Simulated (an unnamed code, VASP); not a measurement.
**One calculation of SiO2, two programs**

```
Si O
1.0
     6.91142    0.00000    0.00000
     0.00000    6.91142    0.00000
     0.00000    0.00000    6.41851
Si O
5 10
Direct
  0.26943 0.00000 0.11930
  0.00000 0.73057 0.88070
  0.00000 0.26943 0.88070
  0.73057 0.00000 0.11930
  0.00000 0.00000 0.50000
  0.19176 0.00000 0.35647
  0.00000 0.80824 0.64353
  0.00000 0.19176 0.64353
  0.80824 0.00000 0.35647
  0.19124 0.19124 0.00000
  0.19124 0.80876 0.00000
  0.80876 0.19124 0.00000
  0.80876 0.80876 0.00000
  0.50000 0.00000 0.12048
  0.00000 0.50000 0.87952
```

Alike in both runs: functional r2SCAN; k mesh 4 × 4 × 4; occupations gaussian, width 0.02 eV; no spin polarisation.

The unnamed code relaxed the structure, and its values are those at the end. VASP's run is a single point on that final structure, the one shown.

|  | VASP | unnamed code |
| --- | --- | --- |
| version | VASP 6.6.1 | unnamed code |
| potentials or method | VASP PAW PBE potentials, release 64 (Si, O) | scalar-relativistic, plane waves, PAW |
| plane-wave cutoff (eV) | 520 | 500 |
| valence electrons in the cell | 80 | 80 |

```csv
,VASP,unnamed code,unnamed code less VASP
gap on the k mesh at the Fermi level (eV),6.41,6.42,+0.002
least direct gap on the mesh (eV),6.46,6.46,+0.001
pressure (GPa),0.2,0.0,-0.13
rms of the force components (eV/Å),0.029,0.001,-0.0279
```

VASP's potentials were made for PBE, not for r2SCAN. With one functional, cell and mesh, what is left measures potentials, basis and numerics. The unnamed code's warnings: stress scf threshold loose, xc potential rough in thin density.

Time and hardware:

- unnamed code: 37 s of wall time on 4 threads of a virtual AMD Turin (Zen 5), started by `dft run input.yaml --threads 4 --pin off --max-ram 10240MiB --backend cpu --events-out ev --progress --plain --runs-dir out`.

Each time is that of a single run on a shared host, so it is rough. The unnamed code's time covers its whole relaxation, of 4 steps. The unnamed code was a development build. These times show the scale of the cost.
